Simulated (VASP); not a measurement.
Set up this calculation in VASP 6.6.1, as the native input.

| Item | Value |
| --- | --- |
| Task | single point |
| Functional | PBE |
| Potentials or basis | VASP PAW PBE potentials, release 64 (Co, Sn_d) |
| Cutoff | 520 eV |
| k mesh | 12 × 12 × 8 |
| Occupations | gaussian, width 0.1 eV |
| Spin | no spin polarisation |
| Dipole correction | no |
| Further INCAR settings | ALGO = Fast; EDIFF = 1e-07; NBANDS = 44 |

The structure of CoSn lies in POSCAR:

```
CoSn
1.0
    5.4025167012      0.0000000000      0.0000000000
   -2.7012583506      4.6787167077      0.0000000000
    0.0000000000      0.0000000000      4.1795242244
Co Sn
3 3
Direct
    0.0000000000      0.5000000000      0.0000000000
    0.5000000000      0.5000000000      0.0000000000
    0.5000000000      0.0000000000      0.0000000000
    0.6666666667      0.3333333333      0.5000000000
    0.3333333333      0.6666666667      0.5000000000
    0.0000000000      0.0000000000      0.0000000000
```

This cell differs from its parent crystal: biaxial strain in the a-b plane: +2.0 %.

The input as run:

INCAR

```
SYSTEM = CoSn
  PREC = Accurate
  ENCUT = 520
  EDIFF = 1E-7
  ISMEAR = 0
  SIGMA = 0.1
  LREAL = .False.
  LASPH = .True.
  NELM = 80
  ALGO = Fast
  ISIF = 2
  LWAVE = .False.
  LCHARG = .False.
  GGA = PE
  NBANDS = 44
```

KPOINTS

```
regular mesh
0
Gamma
  12 12 8
  0 0 0
```

Potentials or basis: VASP PAW PBE potentials, release 64 (Co, Sn_d).

The run is started by

```console
$ cat potpaw_PBE.64/Co/POTCAR potpaw_PBE.64/Sn_d/POTCAR > POTCAR
$ mpirun -np 1 vasp_std > vasp.out
```

Results of the run:

- Pressure: -3.3 GPa
- Band gap on the k mesh: zero (an odd number of electrons rules out a gap without spin polarisation)

Caveat: the cell differs from its parent crystal (biaxial strain in the a-b plane: +2.0 %); the stress differs along the axes, from -5 to 0 GPa; spin-orbit coupling is left out, which moves the levels of the heavy elements; the run has no spin polarisation.

Run time: 3.8 min on 1 thread of Intel(R) Xeon(R) 6975P-C (Granite Rapids), with other jobs on the host, peak memory 0.46 GiB.
